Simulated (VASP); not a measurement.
A run of VASP 6.6.1 is set up as follows.

The input INCAR:

```
PREC = Accurate ; ENCUT = 600
EDIFF = 1E-7 ; ISMEAR = 0
SIGMA = 0.1 ; LREAL = False
LASPH = True ; NELM = 80
ALGO = Fast ; ISIF = 3
LWAVE = False ; LCHARG = False
GGA = PE ; IBRION = 2
NSW = 100 ; EDIFFG = -0.01
```

KPOINTS

```
regular mesh
0
Gamma
  18 18 6
```

The input POSCAR:

```
Ti
1.0
    2.9213764751      0.0000000000      0.0000000000
   -1.4606882375      2.5299862414      0.0000000000
    0.0000000000      0.0000000000      9.4366329002
Ti
4
Direct
    0.0000000000      0.0000000000      0.5000000000
    0.0000000000      0.0000000000      0.0000000000
    0.3333333333      0.6666666667      0.7500000000
    0.6666666667      0.3333333333      0.2500000000
```

Potentials or basis: VASP PAW PBE potentials, release 64 (Ti_sv).

Launch:

```sh
$ cat potpaw_PBE.64/Ti_sv/POTCAR > POTCAR
$ mpirun -np 1 vasp_std > vasp.out
```

Task: What does it give for the relaxed volume?

Result: 17.43 Å³/atom.

Task: What does it give for the relaxed cell?

Result: a = 2.934 Å, b = 2.934 Å, c = 9.355 Å, α = 90.00°, β = 90.00°, γ = 120.00°.

Task: Predict the band gap on the k mesh.

Result: Zero (bands 24 and 25 overlap by 1.20 eV).

Final structure:
```cif
data_structure
_symmetry_space_group_name_H-M 'P 1'
_symmetry_Int_Tables_number 1
_cell_length_a 2.9336
_cell_length_b 2.9336
_cell_length_c 9.3547
_cell_angle_alpha 90.000
_cell_angle_beta 90.000
_cell_angle_gamma 120.000
_cell_volume 69.72
loop_
_atom_site_label
_atom_site_type_symbol
_atom_site_fract_x
_atom_site_fract_y
_atom_site_fract_z
_atom_site_occupancy
Ti1 Ti 0.00000 0.00000 0.50000 1
Ti2 Ti 0.00000 0.00000 0.00000 1
Ti3 Ti 0.33333 0.66667 0.75000 1
Ti4 Ti 0.66667 0.33333 0.25000 1
```

Run time: the PBE cell relaxation behind this (4 atoms in its input) needed 42 min of wall time on one MPI rank of Intel Xeon 8259CL. The host was shared with other jobs, which can slow a run.
